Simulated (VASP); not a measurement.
Write the native input for VASP 6.6.1 that does the following.

```
Task                   : single point
Functional             : PBEsol
Potentials or basis    : VASP PAW PBE potentials, release 64 (In_d, Se)
Cutoff                 : 520 eV
k mesh                 : 6 × 6 × 6
Occupations            : fermi-dirac, width 0.05 eV
Spin                   : no spin polarisation
Dipole correction      : no
Further INCAR settings : ALGO = Normal; EDIFF = 1e-06; NBANDS = 30
```

The structure of In3Se lies in POSCAR:

```
In3Se
1.0
    4.8037580000      0.0000000000      0.0000000000
    0.0000000000      4.8037580000      0.0000000000
    0.0000000000      0.0000000000      4.8037580000
In Se
3 1
Direct
    0.4874060000      0.5087620000      0.0002680000
    0.5023970000     -0.0064660000      0.4978430000
   -0.0071820000      0.4972850000      0.4988730000
   -0.0012400000      0.0005620000      0.0007860000
```

This cell differs from its parent crystal: atoms moved at random.

These files were run (other wordings do the same):

INCAR

```
SYSTEM = In3Se
PREC = Accurate
ENCUT = 520
EDIFF = 1E-6
ISMEAR = -1
SIGMA = 0.05
LREAL = .FALSE.
LASPH = .TRUE.
NELM = 80
ALGO = Normal
ISIF = 2
LWAVE = .FALSE.
LCHARG = .FALSE.
GGA = PS
NBANDS = 30
```

KPOINTS

```
regular mesh
0
G
  6 6 6
  0 0 0
```

Potentials or basis: VASP PAW PBE potentials, release 64 (In_d, Se).

Command:

```sh
$ cat potpaw_PBE.64/In_d/POTCAR potpaw_PBE.64/Se/POTCAR > POTCAR
$ mpirun -np 1 vasp_std > vasp.out
```

Results of the run:

| Property | Result |
| --- | --- |
| Pressure | -2.9 GPa |
| Largest force | 0.091 eV/Å |
| Band gap on the k mesh | zero (an odd number of electrons rules out a gap without spin polarisation) |

Caveat: the cell differs from its parent crystal (atoms moved at random); the PAW data sets were made with another functional, which shifts forces and pressure a little; spin-orbit coupling is left out, which moves the levels of the heavy elements.

Run time: 5.4 min on 1 thread of Intel Xeon 8259CL (shared host), peak memory 0.42 GiB.
